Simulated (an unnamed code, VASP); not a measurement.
# Hf3As4 in VASP and in the unnamed code

```
Hf As
1.0
     6.16033    0.00000    0.00000
     0.00000    6.16033    0.00000
     0.00000    0.00000    6.16033
Hf As
3 4
Direct
  0.00000 0.00000 0.50000
  0.00000 0.50000 0.00000
  0.50000 0.00000 0.00000
  0.25000 0.25000 0.25000
  0.25000 0.75000 0.75000
  0.75000 0.25000 0.75000
  0.75000 0.75000 0.25000
```

Change from the starting cell: ordered vacancies on the cation sites of zinc blende (P-43m, No. 215).

Alike in both runs: task single point; functional PBE; k mesh 4 × 4 × 4; occupations gaussian, width 0.1 eV; no spin polarisation.

|  | VASP | unnamed code |
| --- | --- | --- |
| version | VASP 6.6.1 | unnamed code |
| potentials or method | VASP PAW PBE potentials, release 64 (Hf_pv, As) | scalar-relativistic, plane waves, PAW |
| plane-wave cutoff (eV) | 520 | 420 |
| valence electrons in the cell | 50 | 138 |

|  | VASP | unnamed code | unnamed code less VASP |
| --- | --- | --- | --- |
| gap on the k mesh at the Fermi level (eV) | 0.80 | 0.81 | +0.009 |
| least direct gap on the mesh (eV) | 0.94 | 0.94 | +0.005 |
| pressure (GPa) | -5.1 | -4.9 | +0.13 |

The functional is the same, so the differences come from potentials, cutoffs and numerics. VASP's potentials hold 50 valence electrons a cell and the unnamed code's 138, so a difference there can come from the potentials and not from the codes.

Neither program's run includes spin-orbit coupling.

Run times:

- unnamed code: 20 s of wall time on 1 thread of an Arm Neoverse V1, started by `dft run input.yaml --threads 1 --pin off --max-ram 2048MiB --backend cpu --events-out ev --progress --plain --runs-dir out`.

Each run was timed once on a host shared with other jobs, which can slow it. A time includes anything else that the run computed. The unnamed code was a development build. These times show the scale of the cost.
